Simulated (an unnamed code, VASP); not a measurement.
# Li3OF: VASP beside the unnamed code

File INCAR:

```
ALGO = Normal
EDIFF = 1E-6
ENCUT = 750
GGA = PE
GGA_COMPAT = F
ISIF = 2
ISMEAR = 0
LASPH = T
LCHARG = F
LREAL = F
LWAVE = F
NBANDS = 19
NELM = 120
PREC = Accurate
SIGMA = 0.05
```

File KPOINTS:

```
k-points
0
Gamma
  4 4 4
```

The input POSCAR:

```
Li3OF
1.0
    3.8822831947      0.0000000000      0.0000000000
    0.0000000000      3.8822831947      0.0000000000
    0.0000000000      0.0000000000      3.8822831947
F O Li
1 1 3
Direct
    0.0000000000      0.0000000000      0.0000000000
    0.5000000000      0.5000000000      0.5000000000
    0.5000000000      0.5000000000      0.0000000000
    0.5000000000      0.0000000000      0.5000000000
    0.0000000000      0.5000000000      0.5000000000
```

Input for the unnamed code:

```yaml
crystal:
  lattice:
    - [3.8822831947, 0.0, 0.0]
    - [0.0, 3.8822831947, 0.0]
    - [0.0, 0.0, 3.8822831947]
  atoms:
    - { symbol: F, position: [0.0, 0.0, 0.0] }
    - { symbol: O, position: [0.5, 0.5, 0.5] }
    - { symbol: Li, position: [0.5, 0.5, 0.0] }
    - { symbol: Li, position: [0.5, 0.0, 0.5] }
    - { symbol: Li, position: [0.0, 0.5, 0.5] }
basis:
  ecutwfc: 420
kpoints:
  mp_grid: { grid: [4, 4, 4] }
hamiltonian:
  xc: pbe
scf:
  occupations: { method: gaussian, width: 0.05 }
output:
  forces: true
  stress: true
  eigenvalues: true
```

Alike in both runs: task single point; functional PBE; k mesh 4 × 4 × 4; occupations gaussian, width 0.05 eV; no spin polarisation.

```csv
,VASP,unnamed code
version,VASP 6.6.1,unnamed code
potentials or method,"VASP PAW PBE potentials, release 64 (F, O, Li_sv)","scalar-relativistic, plane waves, PAW"
plane-wave cutoff (eV),750,420
valence electrons in the cell,22,22
```

The unnamed code gave:

| Property | Result |
| --- | --- |
| gap on the k mesh at the Fermi level (eV) | 4.12 |
| least direct gap on the mesh (eV) | 4.59 |
| pressure (GPa) | -6.9 |

Q: What did VASP give for the same quantities?

A: gap on the k mesh at the Fermi level (eV): 4.13; least direct gap on the mesh (eV): 4.59; pressure (GPa): -7.1.

Cost of the runs:

|  | VASP | unnamed code |
| --- | --- | --- |
| wall time | not given | 0.59 s |
| run on | 1 core | 1 thread |
| processor | Intel Xeon (Emerald Rapids) | not recorded |
| launch command | `mpirun -np 1 vasp_std > vasp.out` | `dft run input.yaml --threads 1 --pin off --max-ram 1228MiB --backend cpu --events-out ev --progress --plain --runs-dir out` |

Each run was timed once on a shared host, so it is rough. A time includes anything else that the run computed. The unnamed code was a development build.
